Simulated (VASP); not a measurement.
# Sn3W (R-3m) in VASP: further runs

Runs on Sn3W. Level: PBE. Tasks: relaxation of cell and atoms.

All numbers are computed with VASP 6.6.1; they aren't measurements. Logs are shortened: lines on timing, memory, paths and dates and some standing lists are left out, and cuts for length are marked.

## (1) The cell of the first run

It takes space group R-3m (No. 166, trigonal). The conventional cell has a = 7.410 Å, b = 7.410 Å, c = 9.274 Å, α = 90.00°, β = 90.00°, γ = 120.00°. Within 3.5 Å of Sn (site symmetry 2/m) lie 2 W at 2.64 Å. Within 3.5 Å of W (site symmetry -3m) lie 6 Sn at 2.64 Å.

The cell was generated, and may not be a known phase.

## (2) Relaxation of cell and atoms, PBE

The input, INCAR:

```
ALGO = Normal
EDIFF = 1E-7
EDIFFG = -0.01
ENCUT = 500
GGA = PE
GGA_COMPAT = F
IBRION = 2
ISIF = 3
ISMEAR = 0
LASPH = T
LCHARG = F
LREAL = F
LWAVE = F
NELM = 120
NELMIN = 4
NSW = 100
PREC = Accurate
SIGMA = 0.02
```

The input, KPOINTS:

```
k-points
0
Gamma
  6 6 6
```

The input, POSCAR:

```
Sn3W
1.0
    3.7052119691      2.1392051278      3.0913029945
   -3.7052119691      2.1392051278      3.0913029945
    0.0000000000     -4.2784102556      3.0913029945
Sn W
3 1
Direct
    0.0000000000      0.5000000000      0.0000000000
    0.5000000000      0.0000000000      0.0000000000
    0.0000000000      0.0000000000      0.5000000000
    0.0000000000      0.0000000000      0.0000000000
```

Potentials or basis: VASP PAW PBE potentials, release 64 (Sn_d, W_sv).

Run with:

```console
cat potpaw_PBE.64/Sn_d/POTCAR potpaw_PBE.64/W_sv/POTCAR > POTCAR
mpirun -np 1 vasp_std > vasp.out
```

OUTCAR:

```text
EDIFF = 1E-7
   EDIFFG = -0.01
   ENCUT = 500
   GGA = PE
   IBRION = 2
   ISIF = 3
   ISMEAR = 0
   LASPH = T
   LREAL = F
   NELM = 120
   NELMIN = 4
   NSW = 100
   PREC = Accurate

 ion  position               nearest neighbor table
   1  0.000  0.500  0.000-   4 2.64   4 2.64   2 3.71   2 3.71   3 3.71   3 3.71
   2  0.500  0.000  0.000-   4 2.64   4 2.64   1 3.71   1 3.71   3 3.71   3 3.71
   3  0.000  0.000  0.500-   4 2.64   4 2.64   2 3.71   1 3.71   1 3.71   2 3.71
   4  0.000  0.000  0.000-   1 2.64   2 2.64   1 2.64   2 2.64   3 2.64   3 2.64

  LATTYP: Found a trigonal (rhomboedric) cell.
 ALAT       =     5.2783471389
 COS(alpha) =     0.0144918629

  Lattice vectors:

 A1 = (   3.7052119691,   2.1392051278,   3.0913029945)
 A2 = (  -3.7052119691,   2.1392051278,   3.0913029945)
 A3 = (   0.0000000000,  -4.2784102556,   3.0913029945)

Analysis of symmetry for initial positions (statically):
=====================================================================
 Subroutine PRICEL returns:
 Original cell was already a primitive cell.

 Routine SETGRP: Setting up the symmetry group for a
 trigonal (rhombohedral) supercell.

 Subroutine GETGRP returns: Found 12 space group operations
 (whereof 12 operations were pure point group operations)
 out of a pool of 12 trial point group operations.

The static configuration has the point symmetry D_3d.

Analysis of symmetry for dynamics (positions and initial velocities):
=====================================================================
 Subroutine PRICEL returns:
 Original cell was already a primitive cell.

 Routine SETGRP: Setting up the symmetry group for a
 trigonal (rhombohedral) supercell.

 Subroutine GETGRP returns: Found 12 space group operations
 (whereof 12 operations were pure point group operations)
 out of a pool of 12 trial point group operations.

The dynamic configuration has the point symmetry D_3d.

 Subroutine INISYM returns: Found 12 space group operations
 (whereof 12 operations are pure point group operations),
 and found     1 'primitive' translations

----------------------------------------------------------------------------------------

                                     Primitive cell

  volume of cell :     147.0139

  direct lattice vectors                    reciprocal lattice vectors
     3.705211969  2.139205128  3.091302994     0.134945046  0.077910559  0.107829396
    -3.705211969  2.139205128  3.091302994    -0.134945046  0.077910559  0.107829396
     0.000000000 -4.278410256  3.091302994     0.000000000 -0.155821117  0.107829396

  length of vectors
     5.278347139  5.278347139  5.278347139     0.189492478  0.189492478  0.189492478

  position of ions in fractional coordinates (direct lattice)
     1.000000000  0.500000000  0.000000000
     0.500000000  1.000000000  0.000000000
     0.000000000  0.000000000  0.500000000
     0.000000000  0.000000000  0.000000000

  ion indices of the primitive-cell ions
   primitive index   ion index
                 1           1
                 2           2
                 3           3
                 4           4

----------------------------------------------------------------------------------------

 KPOINTS: k-points

Automatic generation of k-mesh.
 Grid dimensions read from file:
 generate k-points for:    6    6    6

 Generating k-lattice:

  Cartesian coordinates                     Fractional coordinates (reciprocal lattice)
     0.022490841  0.012985093  0.017971566     0.166666667  0.000000000  0.000000000
    -0.022490841  0.012985093  0.017971566     0.000000000  0.166666667  0.000000000
     0.000000000 -0.025970186  0.017971566     0.000000000  0.000000000  0.166666667

  Length of vectors
     0.031582080  0.031582080  0.031582080

  Shift w.r.t. Gamma in fractional coordinates (k-lattice)
     0.000000000  0.000000000  0.000000000

 Subroutine IBZKPT returns following result:
 ===========================================

 Found     32 irreducible k-points:

 Following reciprocal coordinates:
            Coordinates               Weight
  0.000000  0.000000  0.000000      1.000000
  0.166667  0.000000  0.000000      6.000000
  0.333333 -0.000000  0.000000      6.000000
  0.500000  0.000000 -0.000000      3.000000
  0.166667  0.166667 -0.000000      6.000000
  0.333333  0.166667  0.000000     12.000000
[... 16 lines left out ...]
  0.500000  0.500000  0.166667      6.000000
 -0.333333  0.500000  0.166667     12.000000
 [... further k-points ...]
   k-points           NKPTS =     32   k-points in BZ     NKDIM =     32   number of bands    NBANDS=     33
   number of dos      NEDOS =    301   number of ions     NIONS =      4
   total plane-waves  NPLWV =  64000
   dimension x,y,z NGX =    40 NGY =   40 NGZ =   40
   dimension x,y,z NGXF=    80 NGYF=   80 NGZF=   80
   ions per type =               3   1
   NGX,Y,Z   is equivalent  to a cutoff of  12.60, 12.60, 12.60 a.u.
   NGXF,Y,Z  is equivalent  to a cutoff of  25.20, 25.20, 25.20 a.u.
 SYSTEM =  unknown system
   PREC   = accura    normal or accurate (medium, high low for compatibility)
   ISTART =      0    job   : 0-new  1-cont  2-samecut
   ICHARG =      2    charge: 1-file 2-atom 10-const
   ISPIN  =      1    spin polarized calculation?
   LNONCOLLINEAR =      F non collinear calculations
   LSORBIT =      F    spin-orbit coupling
   LASPH  =      T    aspherical Exc in radial PAW
   ENCUT  =  500.0 eV  36.75 Ry    6.06 a.u.   9.62  9.62  9.62*2*pi/ulx,y,z
   NELM   =    120;   NELMIN=  4; NELMDL= -5     # of ELM steps
   EDIFF  = 0.1E-06   stopping-criterion for ELM
   LREAL  =      F    real-space projection
   EDIFFG = -.1E-01   stopping-criterion for IOM
   NSW    =    100    number of steps for IOM
   IBRION =      2    ionic relax: 0-MD 1-quasi-New 2-CG
   NFREE  =      1    steps in history (QN), initial steepest desc. (CG)
   ISIF   =      3    stress and relaxation
   ISYM   =      2    0-nonsym 1-usesym 2-fastsym
   POTIM  = 0.5000    time-step for ionic-motion
   TEBEG  =    0.0;   TEEND  =   0.0 temperature during run
   PSTRESS=    0.0 pullay stress
   NELECT =      56.0000    total number of electrons
   NUPDOWN=      -1.0000    fix difference up-down
   EMIN   =  10.00;   EMAX   =-10.00  energy-range for DOS
   EFERMI =   0.00;   METHOD = LEGACY
   ISMEAR =     0;   SIGMA  =   0.02  broadening in eV -4-tet -1-fermi 0-gaus
   EFERMI_NEDOS =   21; number of points for ismear=-14 and -15
   IALGO  =     38    algorithm
   IMIX   =      4    mixing-type and parameters
     AMIX     =   0.40;   BMIX     =  1.00
     AMIX_MAG =   1.60;   BMIX_MAG =  1.00
  volume/ion in A,a.u.               =      36.75       248.02
  Fermi-wavevector in a.u.,A,eV,Ry     =   1.186729  2.242592 19.161421  1.408325
  Thomas-Fermi vector in A             =   2.322895
   LORBIT       =      0    0 simple, 1 ext, 2 COOP (PROOUT), +10 PAW based schemes
   GGA     = PE    functional components
   LHFCALC =     F    Hartree Fock is set to
   AEXX    =    0.0000 exact exchange contribution
   IVDW    =     0    specifies the selected vdW correction
   LEPSILON=     F    determine dielectric tensor
   LRPA    =     F    only Hartree local field effects (RPA)
 conjugate gradient relaxation of ions
 non-spin polarized calculation
 Gauss-broadening in eV      SIGMA  =   0.02
  energy-cutoff  :      500.00
  volume of cell :      147.01
 maximum number of plane-waves:      3779
 NGX is ok and might be reduce to    40
   NGX = 19   NGY = 19   NGZ = 19

--------------------------------------- Ionic step        1  -------------------------------------------

 number of electron      56.0000000 magnetization

 Free energy of the ion-electron system (eV)
  ---------------------------------------------------
  ext. energy  EPLUGINS =         0.00000000
  ---------------------------------------------------
  free energy    TOTEN  =       -22.83148112 eV

  energy without entropy =      -22.83148112  energy(sigma->0) =      -22.83148112

------------------------ aborting loop because EDIFF is reached ----------------------------------------

  FORCE on cell =-STRESS in cart. coord.  units (eV):
  Direction    XX          YY          ZZ          XY          YZ          ZX
  --------------------------------------------------------------------------------------
  -------------------------------------------------------------------------------------
  Total        0.1456122      0.1456122     -0.0653837      0.0000000      0.0000000     -0.0000000
  in kB        1.5869017      1.5869017     -0.7125607      0.0000000      0.0000000     -0.0000000
  external PRESSURE =       0.8204142 kB  Pullay stress =       0.0000000 kB
[... 213 lines left out ...]
  energy  without entropy=      -22.8330465673  energy(sigma->0) =      -22.83304657

--------------------------------------- Ionic step        7  -------------------------------------------

 number of electron      56.0000007 magnetization

 Free energy of the ion-electron system (eV)
  ---------------------------------------------------
  ext. energy  EPLUGINS =         0.00000000
  ---------------------------------------------------
  free energy    TOTEN  =       -22.83306549 eV

  energy without entropy =      -22.83306549  energy(sigma->0) =      -22.83306549

 E-fermi :   4.3763     XC(G=0):  -8.3666

 val. band max:        4.0978403409   @ k =   0.5000   0.0000  -0.0000
 cond. band min:       4.5316627732   @ k =   0.5000   0.0000  -0.0000
 fundamental gap:      0.4338224323
 Fermi energy:         4.3763037314

 k-point     1 :       0.0000    0.0000    0.0000
  band No.  band energies     occupation
      1     -69.0428      2.00000
      2     -33.3305      2.00000
      3     -33.3302      2.00000
      4     -33.3302      2.00000
      5     -17.1621      2.00000
      6     -17.1621      2.00000
[... 853 lines left out ...]
     32       7.1392      0.00000
     33       7.4846      0.00000

 [... further k-points ...]

------------------------ aborting loop because EDIFF is reached ----------------------------------------

  FORCE on cell =-STRESS in cart. coord.  units (eV):
  Direction    XX          YY          ZZ          XY          YZ          ZX
  --------------------------------------------------------------------------------------
  -------------------------------------------------------------------------------------
  Total        0.0215355      0.0215355      0.0182313      0.0000000      0.0000000      0.0000000
  in kB        0.2344099      0.2344099      0.1984450      0.0000000      0.0000000      0.0000000
  external PRESSURE =       0.2224216 kB  Pullay stress =       0.0000000 kB
[... 19 lines left out ...]
  FREE ENERGIE OF THE ION-ELECTRON SYSTEM (eV)
  ---------------------------------------------------
  free  energy   TOTEN  =       -22.8330654887 eV

  energy  without entropy=      -22.8330654887  energy(sigma->0) =      -22.83306549

 reached required accuracy - stopping structural energy minimisation
```

It took 15 min on 1 thread of Oxide Virtual Turin-like, shared host; peak memory 0.29 GiB.

What came out:

```yaml
Free_energy: -22.8331 eV
Relaxed_volume: 36.80 Å³/atom
Relaxed_cell: a = 5.280 Å, b = 5.280 Å, c = 5.280 Å, α = 89.99°, β = 89.99°, γ = 89.99°
Space_group_after_relaxing_to_0.1_Å: Pm-3m (No. 221)
Energy_gained_by_relaxing: 0.4 meV/atom
Ionic_steps: 7
Pressure_after_relaxing: 0.0 GPa
Band_gap_on_the_k_mesh: 0.43 eV
```

Step by step:
```
step  energy change (eV)  largest force (eV/Å)  pressure (GPa)  volume (Å³)
   1              0.0000                0.0000            0.08       147.01
   2             -0.0004                0.0000           -0.08       147.41
   3             -0.0004                0.0000           -0.12       147.53
   4             -0.0006                0.0000           -0.10       147.49
   5             -0.0012                0.0000           -0.05       147.38
   6             -0.0016                0.0000            0.04       147.15
   7             -0.0016                0.0000            0.02       147.19
```

Final structure:
```xyz
4
Lattice="3.7333 2.1554 3.0487 -3.7333 2.1554 3.0487 0.0000 -4.3108 3.0487" Properties=species:S:1:pos:R:3 pbc="T T T"
Sn   -1.8667    1.0777    1.5243
Sn    1.8667    1.0777    1.5243
Sn    0.0000   -2.1554    1.5243
W     0.0000    0.0000    0.0000
```

Levels at points of the mesh, in eV from the valence-band top:
```
           k point  band 25  band 26  band 27  band 28  band 29  band 30  band 31  band 32
(0.00, 0.00, 0.00)    -1.84    -0.02    -0.02    -0.02     1.94     1.94     1.94     2.44
(0.50, 0.00, 0.00)    -1.39    -1.12    -1.12     0.00     0.43     0.83     3.00     3.07
(0.50, 0.50, 0.00)    -2.01    -1.33    -1.33    -0.06     0.80     0.80     2.04     3.39
(0.50, 0.50, 0.50)    -2.86    -2.86    -2.00    -2.00     2.25     2.25     2.25     3.00
```

Caveat: spin-orbit coupling is left out, which moves the levels of the heavy elements. A k mesh can miss the band edges.

## (3) Relaxation of cell and atoms, PBE

The input, INCAR:

```
PREC = Accurate
ENCUT = 500
EDIFF = 1E-7
ISMEAR = 0
SIGMA = 0.02
LREAL = False
LASPH = True
NELM = 120
ALGO = Normal
ISIF = 3
LWAVE = False
LCHARG = False
GGA = PE
IBRION = 2
NSW = 100
EDIFFG = -0.01
GGA_COMPAT = False
NELMIN = 4
```

The input, KPOINTS:

```
regular mesh
0
Gamma
  6 6 6
```

The input, POSCAR:

```
Sn3W
1.0
    3.7327141778      2.1550835354      3.0511914687
   -3.7327141778      2.1550835354      3.0511914687
    0.0000000000     -4.3101670707      3.0511914687
Sn W
3 1
Direct
    0.0000000000      0.5000000000      0.0000000000
    0.5000000000      0.0000000000      0.0000000000
    0.0000000000      0.0000000000      0.5000000000
    0.0000000000      0.0000000000      0.0000000000
```

Potentials or basis: VASP PAW PBE potentials, release 64 (Sn_d, W_sv).

Run with:

```console
cat potpaw_PBE.64/Sn_d/POTCAR potpaw_PBE.64/W_sv/POTCAR > POTCAR
mpirun -np 1 vasp_std > vasp.out
```

OUTCAR:

```text
PREC = Accurate
   ENCUT = 500
   EDIFF = 1E-7
   ISMEAR = 0
   LREAL = False
   LASPH = True
   NELM = 120
   ISIF = 3
   GGA = PE
   IBRION = 2
   NSW = 100
   EDIFFG = -0.01
   NELMIN = 4

 ion  position               nearest neighbor table
   1  0.000  0.500  0.000-   4 2.64   4 2.64   2 3.73   2 3.73   3 3.73   3 3.73   3 3.74   3 3.74
                             2 3.74   2 3.74
   2  0.500  0.000  0.000-   4 2.64   4 2.64   1 3.73   1 3.73   3 3.73   3 3.73   3 3.74   3 3.74
                             1 3.74   1 3.74
   3  0.000  0.000  0.500-   4 2.64   4 2.64   2 3.73   1 3.73   1 3.73   2 3.73   1 3.74   1 3.74
[... 1071 lines left out ...]
  -------------------------------------------------------------------------------------
  Total       -0.0002053     -0.0002053     -0.0110468      0.0000000     -0.0000000     -0.0000000
  in kB       -0.0022337     -0.0022337     -0.1201817      0.0000000     -0.0000000     -0.0000000
  external PRESSURE =      -0.0415497 kB  Pullay stress =       0.0000000 kB

 VOLUME and BASIS-vectors are now :
 -----------------------------------------------------------------------------
  energy-cutoff  :      500.00
  volume of cell :      147.27
      direct lattice vectors                 reciprocal lattice vectors
     3.732714178  2.155083535  3.051191469     0.133950787  0.077336523  0.109246941
    -3.732714178  2.155083535  3.051191469    -0.133950787  0.077336523  0.109246941
     0.000000000 -4.310167071  3.051191469     0.000000000 -0.154673045  0.109246941

 POSITION                                       TOTAL-FORCE (eV/Angst)
 -----------------------------------------------------------------------------------
     -1.86636      1.07754      1.52560         0.000000     -0.000000     -0.000000
      1.86636      1.07754      1.52560        -0.000000     -0.000000      0.000000
      0.00000     -2.15508      1.52560        -0.000000      0.000000      0.000000
      0.00000      0.00000      0.00000        -0.000000     -0.000000      0.000000
 -----------------------------------------------------------------------------------
    total drift:                                0.000000      0.000000     -0.000000

  FREE ENERGIE OF THE ION-ELECTRON SYSTEM (eV)
  ---------------------------------------------------
  free  energy   TOTEN  =       -22.8331133542 eV

  energy  without entropy=      -22.8331133542  energy(sigma->0) =      -22.83311335

 reached required accuracy - stopping structural energy minimisation
```

Run time: 3.4 min. Hardware: 1 thread of Oxide Virtual Turin-like, shared host; peak memory 0.27 GiB.

Results:

```
Free energy             : -22.8331 eV
Pressure after relaxing : 0.0 GPa
Band gap on the k mesh  : 0.43 eV
```

Final structure:
```yaml
crystal:
  lattice:
    - [3.73271, 2.15508, 3.05119]
    - [-3.73271, 2.15508, 3.05119]
    - [0.00000, -4.31017, 3.05119]
  atoms:
    - { symbol: Sn, position: [0.00000, 0.50000, 0.00000] }
    - { symbol: Sn, position: [0.50000, 0.00000, 0.00000] }
    - { symbol: Sn, position: [0.00000, 0.00000, 0.50000] }
    - { symbol: W, position: [0.00000, 0.00000, 0.00000] }
```

Caveat: spin-orbit coupling is left out, which moves the levels of the heavy elements. A k mesh can miss the band edges.
